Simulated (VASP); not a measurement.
## Mo5S11: single point with PBEsol

Mo5S11, a slab with vacuum:

```
CELL_PARAMETERS angstrom
12.56219 0.00000 0.00000
-6.28110 10.87918 0.00000
0.00000 0.00000 18.00000
ATOMIC_POSITIONS crystal
Mo 0.07904 0.16618 0.50026
Mo 0.07903 0.41262 0.50028
Mo 0.08284 0.66576 0.50014
Mo 0.08283 0.91682 0.50012
Mo 0.33249 0.16191 0.50002
Mo 0.33244 0.67028 0.50004
Mo 0.33365 0.91669 0.50007
Mo 0.58321 0.16612 0.50009
Mo 0.58582 0.41460 0.50000
Mo 0.58584 0.67095 0.49999
Mo 0.58321 0.91683 0.50008
Mo 0.83071 0.16523 0.50019
Mo 0.83162 0.41613 0.50014
Mo 0.83418 0.66696 0.50009
Mo 0.83161 0.91524 0.50013
S 0.40102 0.45039 0.49977
S 0.16531 0.08404 0.58620
S 0.15966 0.32971 0.58522
S 0.16530 0.58102 0.58624
S 0.16642 0.83311 0.58630
S 0.41656 0.08177 0.58666
S 0.41642 0.32672 0.58624
S 0.41646 0.58942 0.58624
S 0.41655 0.83454 0.58665
S 0.66570 0.08270 0.58705
S 0.66719 0.33269 0.58715
S 0.66762 0.58366 0.58681
S 0.66717 0.83420 0.58714
S 0.91326 0.08099 0.58678
S 0.91323 0.33200 0.58679
S 0.91663 0.58326 0.58674
S 0.91663 0.83313 0.58673
S 0.16514 0.08406 0.41406
S 0.16034 0.33005 0.41573
S 0.16512 0.58080 0.41407
S 0.16636 0.83305 0.41392
S 0.41661 0.08171 0.41346
S 0.41672 0.32652 0.41355
S 0.41670 0.58986 0.41358
S 0.41657 0.83459 0.41345
S 0.66586 0.08280 0.41318
S 0.66736 0.33269 0.41300
S 0.66778 0.58373 0.41324
S 0.66736 0.83440 0.41299
S 0.91339 0.08113 0.41362
S 0.91340 0.33202 0.41363
S 0.91668 0.58322 0.41351
S 0.91665 0.83318 0.41351
```

```
Program                : VASP 6.6.1
Task                   : single point
Functional             : PBEsol
Potentials or basis    : VASP PAW PBE potentials, release 64 (Mo_sv, S)
Cutoff                 : 400 eV
k mesh                 : 1 × 1 × 1
Occupations            : fermi-dirac, width 0.05 eV
Spin                   : no spin polarisation
Dipole correction      : no
Further INCAR settings : LREAL = Auto; ALGO = Normal; EDIFF = 1e-06; NBANDS = 234; NELMDL = -8
```

* Largest force: 0.030 eV/Å
* Band gap on the k mesh: 0.70 eV

Forces on the atoms (eV/Å):
```
Mo   0.023  0.018 -0.002
Mo   0.029  0.007 -0.002
Mo   0.003 -0.003  0.000
Mo  -0.001  0.004  0.000
Mo  -0.009 -0.015  0.003
Mo  -0.010  0.004  0.000
Mo  -0.003 -0.001  0.002
Mo   0.002 -0.004  0.000
Mo   0.002  0.000  0.001
Mo   0.002 -0.001  0.002
Mo  -0.002 -0.002  0.000
Mo  -0.009 -0.006  0.000
Mo  -0.003  0.001  0.000
Mo   0.001  0.000  0.000
Mo   0.000 -0.003  0.002
S    0.009  0.001  0.001
S   -0.001  0.003  0.002
S   -0.015 -0.010 -0.003
S    0.002 -0.001  0.000
S    0.002 -0.001  0.002
S    0.001 -0.002  0.002
S    0.000  0.010  0.000
S    0.006 -0.006 -0.002
S    0.001 -0.001  0.004
S   -0.002  0.000  0.003
S   -0.003  0.001  0.003
S    0.000  0.002  0.005
S    0.000  0.001  0.003
S   -0.004 -0.002  0.004
S   -0.002 -0.002  0.004
S    0.001  0.000  0.002
S    0.001  0.000  0.002
S   -0.002  0.004  0.000
S   -0.018 -0.009 -0.001
S    0.001 -0.001 -0.001
S   -0.001  0.000 -0.002
S   -0.001  0.001 -0.005
S   -0.004  0.014  0.003
S    0.005 -0.005  0.000
S    0.001  0.000  0.000
S   -0.001  0.000 -0.003
S   -0.001  0.000 -0.002
S    0.000  0.003 -0.005
S   -0.001 -0.001 -0.002
S   -0.001  0.001 -0.006
S   -0.001 -0.001 -0.006
S    0.000  0.001 -0.004
S    0.002  0.001 -0.004
```

Levels at points of the mesh, in eV from the valence-band top:
```
           k point  band 201  band 202  band 203  band 204  band 205  band 206  band 207  band 208
(0.00, 0.00, 0.00)     -0.43     -0.24      0.00      0.00      0.70      1.63      1.67      1.92
```

It took 26 min on 1 thread of Intel(R) Xeon(R) Platinum 8259CL CPU @ 2.50GHz (Skylake/Cascade Lake), on a shared host, peak memory 1.4 GiB.

Caveat: the k points lie up to 0.58 Å⁻¹ apart; there is no dipole correction, which matters where the two faces differ; the PAW data sets were made with another functional, which shifts forces and pressure a little.
